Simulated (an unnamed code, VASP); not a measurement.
# Two plane-wave programs on V

```xyz
1
Lattice="-1.4985 1.4985 1.4985 1.4985 -1.4985 1.4985 1.4985 1.4985 -1.4985" Properties=species:S:1:pos:R:3 pbc="T T T"
V     0.0000    0.0000    0.0000
```

Alike in both runs: functional PBE; k mesh 11 × 11 × 11; collinear spin.

The unnamed code relaxed the structure, and its values are those at the end. VASP's run is a single point on that final structure, the one shown.

```csv
,VASP,unnamed code
version,VASP 6.6.1,unnamed code
potentials or method,"VASP PAW PBE potentials, release 64 (V_sv), cutoff 500 eV","plane waves, PAW"
occupations,"methfessel-paxton of order 1, width 0.1 eV",methfessel-paxton of order 1
valence electrons in the cell,13,13
```

The unnamed code gave:

```
pressure (GPa)           : 0.0
net moment per atom (μB) : 0.00
```

Q: What did VASP give for the same quantities?

A: Pressure (GPa): 0.1; net moment per atom (μB): 0.00.

The unnamed code's warnings: moment headroom below auto, seeded moment not kept, stress scf threshold loose.
